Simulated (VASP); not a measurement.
Set up this calculation in VASP 6.6.1, as the native input.

- Task: relaxation of cell and atoms
- Functional: PBE
- Potentials or basis: VASP PAW PBE potentials, release 64 (Sc_sv, Rh_pv, C, N)
- Cutoff: 600 eV
- k mesh: 4 × 4 × 4
- Occupations: gaussian, width 0.02 eV
- Spin: no spin polarisation
- Dipole correction: no
- Further INCAR settings: ALGO = Normal; EDIFF = 1e-07; IBRION = 2; EDIFFG = -0.01; NSW = 100; ISIF = 3

The structure of ScRhC6N6 lies in POSCAR:

```
ScRhC6N6
1.0
    0.0000000000      5.4666669206      5.4666669206
    5.4666669206      0.0000000000      5.4666669206
    5.4666669206      5.4666669206      0.0000000000
Sc Rh C N
1 1 6 6
Direct
    0.0000000000      0.0000000000      0.0000000000
    0.5000000000      0.5000000000      0.5000000000
    0.7877344573      0.2122655427      0.2122655427
    0.2122655427      0.7877344573      0.2122655427
    0.2122655427      0.2122655427      0.7877344573
    0.2122655427      0.7877344573      0.7877344573
    0.7877344573      0.2122655427      0.7877344573
    0.7877344573      0.7877344573      0.2122655427
    0.6812147864      0.3187852136      0.3187852136
    0.3187852136      0.6812147864      0.3187852136
    0.3187852136      0.3187852136      0.6812147864
    0.3187852136      0.6812147864      0.6812147864
    0.6812147864      0.3187852136      0.6812147864
    0.6812147864      0.6812147864      0.3187852136
```

These files were run (other wordings do the same):

INCAR

```
SYSTEM = ScRhC6N6
  PREC = Accurate
  ENCUT = 600
  EDIFF = 1E-7
  ISMEAR = 0
  SIGMA = 0.02
  LREAL = .FALSE.
  LASPH = .TRUE.
  NELM = 60
  ALGO = Normal
  ISIF = 3
  LWAVE = .FALSE.
  LCHARG = .FALSE.
  GGA = PE
  IBRION = 2
  NSW = 100
  EDIFFG = -0.01
```

KPOINTS

```
Automatic mesh
0
G
  4 4 4
  0 0 0
```

Potentials or basis: VASP PAW PBE potentials, release 64 (Sc_sv, Rh_pv, C, N).

Run with:

```bash
$ cat potpaw_PBE.64/Sc_sv/POTCAR potpaw_PBE.64/Rh_pv/POTCAR potpaw_PBE.64/C/POTCAR potpaw_PBE.64/N/POTCAR > POTCAR
$ mpirun -np 1 vasp_std > vasp.out
```

It gave:

```yaml
Relaxed_volume: 23.37 Å³/atom
Relaxed_cell: a = 7.735 Å, b = 7.735 Å, c = 7.735 Å, α = 60.00°, β = 60.00°, γ = 60.00°
Space_group_after_relaxing_to_0.1_Å: Fm-3m (No. 225)
Energy_gained_by_relaxing: 0.2 meV/atom
Ionic_steps: 7
Pressure_after_relaxing: 0.0 GPa
Largest_force_after_relaxing: 0.006 eV/Å
Band_gap_on_the_k_mesh: 3.11 eV (least direct gap 3.21 eV)
```

Run time: 11 min on 1 thread of Intel(R) Xeon(R) 6975P-C (Granite Rapids), on a shared host, peak memory 0.72 GiB.
